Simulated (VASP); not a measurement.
# K (P-1) in VASP: further runs, part 2 of 2

VASP 6.6.1. Earlier steps stand in the parts before.

### Step 4. Single point, PBE (the distance across one plane changed)

Contents of INCAR:

```
  ALGO = Normal
  EDIFF = 1E-6
  ENCUT = 500
  GGA = PE
  GGA_COMPAT = False
  ISIF = 2
  ISMEAR = 0
  LASPH = True
  LCHARG = False
  LREAL = False
  LUSENCCL = False
  LWAVE = False
  NBANDS = 36
  NELM = 120
  PREC = Accurate
  SIGMA = 0.15
```

Contents of KPOINTS:

```
k-points
0
Gamma
  13 9 5
```

Contents of POSCAR:

```
K
1.0
    0.2276712823     -4.6471577322     -0.6543226467
    0.9958545339      1.0039531477     -6.5386572807
   15.9498980288     -0.6242727649      2.2210254810
K
6
Direct
    0.2713918781      0.2514984109      0.6567100469
    0.2523029378      0.2500690300      0.0729663486
    0.2618474079      0.2507837204      0.3648381978
    0.7763323816      0.7520751844      0.8027075734
    0.7572434413      0.7506458034      0.2189638750
    0.7667879114      0.7513604939      0.5108357242
```

Potentials or basis: VASP PAW PBE potentials, release 64 (K_sv).

The run is started by

```sh
$ cat potpaw_PBE.64/K_sv/POTCAR > POTCAR
$ mpirun -np 1 vasp_std > vasp.out
```

OUTCAR:

```text
EDIFF = 1E-6
   ENCUT = 500
   GGA = PE
   ISIF = 2
   ISMEAR = 0
   LASPH = True
   LREAL = False
   NELM = 120
   PREC = Accurate

 ion  position               nearest neighbor table
   1  0.271  0.251  0.657-
   2  0.252  0.250  0.073-
   3  0.262  0.251  0.365-
   4  0.776  0.752  0.803-
   5  0.757  0.751  0.219-
   6  0.767  0.751  0.511-

  LATTYP: Found a triclinic cell.
 ALAT       =    16.4814939913
 B/A-ratio  =     0.2850782484
 C/A-ratio  =     0.4058988629
 COS(alpha) =     0.0051033497
 COS(beta)  =     0.0081166087
 COS(gamma) =     0.2194886911

  Lattice vectors:

 A1 = ( -15.7222267465,  -4.0228849673,  -2.8753481277)
 A2 = (   0.2276712823,  -4.6471577322,  -0.6543226467)
 A3 = (  -0.9958545339,  -1.0039531477,   6.5386572807)

Analysis of symmetry for initial positions (statically):
[... 179 lines left out ...]
  free energy    TOTEN  =        -6.05817389 eV

  energy without entropy =       -6.00023618  energy(sigma->0) =       -6.02920503

 E-fermi :  -0.3698     XC(G=0):  -5.2966

 val. band max:       -0.3703789036   @ k =   0.0000  -0.4444   0.2000
 cond. band min:      -0.3673513322   @ k =  -0.0769  -0.3333   0.2000
 fundamental gap:      0.0030275713
 Fermi energy:        -0.3698066540

 k-point     1 :       0.0000    0.0000    0.0000
  band No.  band energies     occupation
      1     -32.7428      2.00000
      2     -32.7427      2.00000
      3     -32.5558      2.00000
      4     -32.5557      2.00000
      5     -32.5124      2.00000
      6     -32.5100      2.00000
[... 925 lines left out ...]
     35       1.8086      0.00000
     36       1.9060      0.00000

 [... further k-points ...]

------------------------ aborting loop because EDIFF is reached ----------------------------------------

  FORCE on cell =-STRESS in cart. coord.  units (eV):
  Direction    XX          YY          ZZ          XY          YZ          ZX
  --------------------------------------------------------------------------------------
  -------------------------------------------------------------------------------------
  Total       -0.8158620     -0.1968100     -0.5145140      0.0610971      0.1025425      0.0247942
  in kB       -2.5863898     -0.6239135     -1.6310771      0.1936857      0.3250733      0.0786009
  external PRESSURE =      -1.6137934 kB  Pullay stress =       0.0000000 kB

 VOLUME and BASIS-vectors are now :
 -----------------------------------------------------------------------------
  energy-cutoff  :      500.00
  volume of cell :      505.40
      direct lattice vectors                 reciprocal lattice vectors
     0.227671282 -4.647157732 -0.654322647    -0.003664639 -0.210730526 -0.032913947
     0.995854534  1.003953148 -6.538657281     0.021230667  0.021650360 -0.146378890
    15.949898029 -0.624272765  2.221025481     0.061423068  0.001656229  0.009609193

 POSITION                                       TOTAL-FORCE (eV/Angst)
 -----------------------------------------------------------------------------------
     10.78670     -1.41867     -0.36347         0.020491     -0.007083      0.001225
      1.47028     -0.96698     -1.63814        -0.112849     -0.013484     -0.024083
      6.12849     -1.19283     -1.00081        -0.009201      0.000006     -0.001937
     13.72881     -3.35380     -3.64270         0.112849      0.013484      0.024083
      4.41239     -2.90211     -4.91737        -0.020491      0.007083     -0.001225
      9.07060     -3.12795     -4.28004         0.009201     -0.000006      0.001937
 -----------------------------------------------------------------------------------
    total drift:                                0.000019     -0.000004      0.000035

  FREE ENERGIE OF THE ION-ELECTRON SYSTEM (eV)
  ---------------------------------------------------
  free  energy   TOTEN  =        -6.0581738875 eV

  energy  without entropy=       -6.0002361794  energy(sigma->0) =       -6.02920503
```

stdout:

```text
Offloading initialized ...    1 GPUs detected
 POSCAR found type information on POSCAR K
 POSCAR found :  1 types and       6 ions
 scaLAPACK will be used selectively (only on CPU)
 LDA part: xc-table for (Slater+PW92), standard interpolation
 POSCAR, INCAR and KPOINTS ok, starting setup
 FFT: planning ... GRIDC
 FFT: planning ... GRID_SOFT
 FFT: planning ... GRID
 WAVECAR not read
 entering main loop
```

It took 14 min on 1 × NVIDIA H100 80GB with 1 thread of AMD EPYC 7R13 (Zen 3), shared host; peak memory 3.9 GiB.

What came out:

```
Free energy            : -6.0582 eV
Pressure               : -0.2 GPa
Largest force          : 0.116 eV/Å
Band gap on the k mesh : zero (bands 27 and 28 overlap by 1.20 eV)
```

Forces on the atoms (eV/Å):
```
K    0.020 -0.007  0.001
K   -0.113 -0.013 -0.024
K   -0.009  0.000 -0.002
K    0.113  0.013  0.024
K   -0.020  0.007 -0.001
K    0.009  0.000  0.002
```

Levels at points of the mesh, in eV from the Fermi level:
```
           k point  band 24  band 25  band 26  band 27  band 28  band 29  band 30  band 31
(0.00, 0.00, 0.00)   -15.60    -2.05    -1.48    -1.16     0.39     0.45     1.00     1.39
```

Caveat: the cell differs from its parent crystal (the distance across one plane changed).

### Step 5. Single point, PBE (the distance across one plane changed)

Contents of INCAR:

```
PREC = Accurate
ENCUT = 500
EDIFF = 1E-6
ISMEAR = 0
SIGMA = 0.15
LREAL = False
LASPH = True
NELM = 120
ALGO = Normal
ISIF = 2
LWAVE = False
LCHARG = False
GGA = PE
NBANDS = 36
GGA_COMPAT = False
LUSENCCL = False
```

Contents of KPOINTS:

```
Automatic mesh
0
Gamma
  13 9 5
```

Contents of POSCAR:

```
K
1.0
    0.2276712823     -4.6471577322     -0.6543226467
    0.9958545339      1.0039531477     -6.5386572807
   16.9375306010     -0.5976419641      2.3755334186
K
6
Direct
    0.2802433118      0.2521612067      0.6182591349
    0.2532864111      0.2501426725      0.0686941090
    0.2667648615      0.2511519396      0.3434766220
    0.7871516358      0.7528853307      0.7557083864
    0.7601947350      0.7508667965      0.2061433605
    0.7736731854      0.7518760636      0.4809258735
```

Potentials or basis: VASP PAW PBE potentials, release 64 (K_sv).

The run is started by

```sh
$ cat potpaw_PBE.64/K_sv/POTCAR > POTCAR
$ mpirun -np 1 vasp_std > vasp.out
```

OUTCAR:

```text
PREC = Accurate
   ENCUT = 500
   EDIFF = 1E-6
   ISMEAR = 0
   LREAL = False
   LASPH = True
   NELM = 120
   ISIF = 2
   GGA = PE

 ion  position               nearest neighbor table
   1  0.280  0.252  0.618-
   2  0.253  0.250  0.069-
   3  0.267  0.251  0.343-
   4  0.787  0.753  0.756-
   5  0.760  0.751  0.206-
   6  0.774  0.752  0.481-

  LATTYP: Found a triclinic cell.
 ALAT       =    17.4584651153
 B/A-ratio  =     0.2691253445
 C/A-ratio  =     0.3831848691
 COS(alpha) =     0.0051033497
 COS(beta)  =     0.0076624054
 COS(gamma) =     0.2072061616

  Lattice vectors:

 A1 = ( -16.7098593187,  -4.0495157681,  -3.0298560653)
 A2 = (   0.2276712823,  -4.6471577322,  -0.6543226467)
 A3 = (  -0.9958545339,  -1.0039531477,   6.5386572807)

Analysis of symmetry for initial positions (statically):
=====================================================================
 Subroutine PRICEL returns:
 Original cell was already a primitive cell.

 Routine SETGRP: Setting up the symmetry group for a
 triclinic supercell.

 Subroutine GETGRP returns: Found  2 space group operations
 (whereof  1 operations were pure point group operations)
 out of a pool of  2 trial point group operations.

The static configuration has the point symmetry C_1 .
 The point group associated with its full space group is S_2 .

Analysis of symmetry for dynamics (positions and initial velocities):
=====================================================================
 Subroutine PRICEL returns:
 Original cell was already a primitive cell.

 Routine SETGRP: Setting up the symmetry group for a
 triclinic supercell.

[... 129 lines left out ...]
   EFERMI_NEDOS =   21; number of points for ismear=-14 and -15
   IALGO  =     38    algorithm
   IMIX   =      4    mixing-type and parameters
     AMIX     =   0.40;   BMIX     =  1.00
     AMIX_MAG =   1.60;   BMIX_MAG =  1.00
  volume/ion in A,a.u.               =      89.47       603.78
  Fermi-wavevector in a.u.,A,eV,Ry     =   0.761367  1.438775  7.887017  0.579679
  Thomas-Fermi vector in A             =   1.860591
   LORBIT       =      0    0 simple, 1 ext, 2 COOP (PROOUT), +10 PAW based schemes
   GGA     = PE    functional components
   LHFCALC =     F    Hartree Fock is set to
   AEXX    =    0.0000 exact exchange contribution
   IVDW    =     0    specifies the selected vdW correction
   LEPSILON=     F    determine dielectric tensor
   LRPA    =     F    only Hartree local field effects (RPA)
 non-spin polarized calculation
 Gauss-broadening in eV      SIGMA  =   0.15
  energy-cutoff  :      500.00
  volume of cell :      536.83
 maximum number of plane-waves:     13682
   NGX = 17   NGY = 25   NGZ = 63

 number of electron      53.9999999 magnetization

 Free energy of the ion-electron system (eV)
  ---------------------------------------------------
  ext. energy  EPLUGINS =         0.00000000
  ---------------------------------------------------
  free energy    TOTEN  =        -5.94006188 eV

  energy without entropy =       -5.88011551  energy(sigma->0) =       -5.91008869

 E-fermi :  -0.4681     XC(G=0):  -5.1165

 val. band max:       -0.4686172389   @ k =   0.4615   0.1111   0.2000
 cond. band min:      -0.4676072202   @ k =   0.1538  -0.2222   0.4000
 fundamental gap:      0.0010100187
 Fermi energy:        -0.4680544777

 k-point     1 :       0.0000    0.0000    0.0000
  band No.  band energies     occupation
      1     -32.9090      2.00000
      2     -32.9090      2.00000
      3     -32.6524      2.00000
      4     -32.6523      2.00000
      5     -32.6145      2.00000
      6     -32.6121      2.00000
[... 925 lines left out ...]
     35       1.6621      0.00000
     36       1.7565      0.00000

 [... further k-points ...]

------------------------ aborting loop because EDIFF is reached ----------------------------------------

  FORCE on cell =-STRESS in cart. coord.  units (eV):
  Direction    XX          YY          ZZ          XY          YZ          ZX
  --------------------------------------------------------------------------------------
  -------------------------------------------------------------------------------------
  Total       -0.6770845     -0.1993336     -0.5188388      0.0624519      0.1033653      0.0449130
  in kB       -2.0207707     -0.5949145     -1.5484837      0.1863888      0.3084955      0.1340436
  external PRESSURE =      -1.3880563 kB  Pullay stress =       0.0000000 kB

 VOLUME and BASIS-vectors are now :
 -----------------------------------------------------------------------------
  energy-cutoff  :      500.00
  volume of cell :      536.83
      direct lattice vectors                 reciprocal lattice vectors
     0.227671282 -4.647157732 -0.654322647    -0.002836751 -0.210708202 -0.032784430
     0.995854534  1.003953148 -6.538657281     0.021292659  0.021652031 -0.146369192
    16.937530601 -0.597641964  2.375533419     0.057826697  0.001559255  0.009046566

 POSITION                                       TOTAL-FORCE (eV/Angst)
 -----------------------------------------------------------------------------------
     10.78670     -1.41867     -0.36347         0.011429     -0.007952     -0.000180
      1.47028     -0.96698     -1.63814        -0.071996     -0.013907     -0.018059
      6.12849     -1.19283     -1.00081        -0.010647     -0.000302     -0.002199
     13.72881     -3.35380     -3.64270         0.071996      0.013907      0.018059
      4.41239     -2.90211     -4.91737        -0.011429      0.007952      0.000180
      9.07060     -3.12795     -4.28004         0.010647      0.000302      0.002199
 -----------------------------------------------------------------------------------
    total drift:                               -0.000011     -0.000004      0.000034

  FREE ENERGIE OF THE ION-ELECTRON SYSTEM (eV)
  ---------------------------------------------------
  free  energy   TOTEN  =        -5.9400618771 eV

  energy  without entropy=       -5.8801155118  energy(sigma->0) =       -5.91008869
```

OSZICAR:

```text
N       E                     dE             d eps       ncg     rms          rms(c)
DAV:   1     0.400253302918E+03    0.40025E+03   -0.21876E+04 23072   0.113E+03
DAV:   2     0.284418168618E+02   -0.37181E+03   -0.36707E+03 24604   0.325E+02
DAV:   3    -0.401410822415E+01   -0.32456E+02   -0.32265E+02 30296   0.732E+01
DAV:   4    -0.597226451592E+01   -0.19582E+01   -0.19523E+01 31860   0.177E+01
DAV:   5    -0.609118966679E+01   -0.11893E+00   -0.11889E+00 31048   0.316E+00    0.503E+00
DAV:   6    -0.594684558412E+01    0.14434E+00   -0.10523E+00 24092   0.193E+00    0.257E+00
DAV:   7    -0.594022340670E+01    0.66222E-02   -0.61529E-02 25496   0.823E-01    0.116E+00
DAV:   8    -0.593967114013E+01    0.55227E-03   -0.16336E-02 30220   0.362E-01    0.168E-01
DAV:   9    -0.593994294707E+01   -0.27181E-03   -0.15532E-03 25764   0.180E-01    0.529E-02
DAV:  10    -0.594003540688E+01   -0.92460E-04   -0.19179E-04 31080   0.577E-02    0.233E-02
DAV:  11    -0.594005366798E+01   -0.18261E-04   -0.80012E-05 25072   0.402E-02    0.794E-03
DAV:  12    -0.594006047186E+01   -0.68039E-05   -0.95845E-06 24952   0.137E-02    0.438E-03
DAV:  13    -0.594006167305E+01   -0.12012E-05   -0.24497E-06 16904   0.655E-03    0.175E-03
DAV:  14    -0.594006187707E+01   -0.20402E-06   -0.46022E-07 16964   0.284E-03
   1 F= -.59400619E+01 E0= -.59100887E+01  d E =-.599464E-01
```

stdout:

```text
Offloading initialized ...    1 GPUs detected
 POSCAR found type information on POSCAR K
 POSCAR found :  1 types and       6 ions
 scaLAPACK will be used selectively (only on CPU)
 LDA part: xc-table for (Slater+PW92), standard interpolation
 POSCAR, INCAR and KPOINTS ok, starting setup
 FFT: planning ... GRIDC
 FFT: planning ... GRID_SOFT
 FFT: planning ... GRID
 WAVECAR not read
 entering main loop
```

Run time: 17 min. Hardware: 1 × NVIDIA H100 80GB with 1 thread of AMD EPYC 7R13 (Zen 3), shared host; peak memory 4.1 GiB.

Results:

* Free energy: -5.9401 eV
* Pressure: -0.1 GPa
* Largest force: 0.076 eV/Å
* Band gap on the k mesh: zero (bands 27 and 28 overlap by 1.14 eV)

Forces in eV/Å, atoms in the order of the input:
```
K    0.011 -0.008  0.000
K   -0.072 -0.014 -0.018
K   -0.011  0.000 -0.002
K    0.072  0.014  0.018
K   -0.011  0.008  0.000
K    0.011  0.000  0.002
```

Levels at points of the mesh, in eV from the Fermi level:
| k point | band 24 | band 25 | band 26 | band 27 | band 28 | band 29 | band 30 | band 31 |
| --- | --- | --- | --- | --- | --- | --- | --- | --- |
| (0.00, 0.00, 0.00) | -15.60 | -2.04 | -1.53 | -1.08 | 0.21 | 0.38 | 1.01 | 1.39 |

Caveat: the cell differs from its parent crystal (the distance across one plane changed).

### Step 6. Summary

| cell | gap on the mesh (eV) | pressure (GPa) | largest force (eV/Å) |
| --- | --- | --- | --- |
| a = 4.699, b = 6.690, c = 14.620 Å, angles 89.6, 85.8, 90.3°, 6 atoms | none | -0.1 | 0.08 |
| a = 4.699, b = 6.690, c = 15.118 Å, angles 89.6, 85.9, 90.3°, 6 atoms | none | -0.1 | 0.12 |
| a = 4.699, b = 6.690, c = 16.116 Å, angles 89.6, 86.2, 90.3°, 6 atoms | none | -0.2 | 0.12 |
| a = 4.699, b = 6.690, c = 17.114 Å, angles 89.6, 86.4, 90.3°, 6 atoms | none | -0.1 | 0.08 |

Alike in all rows: task single point; level PBE; potentials or basis VASP PAW PBE potentials, release 64 (K_sv); no spin polarisation; k mesh 13 × 9 × 5; cutoff (eV) 500; smearing gaussian 0.15 eV.

Total energies depend on the potentials used, so only differences within one code and one set of settings carry meaning.
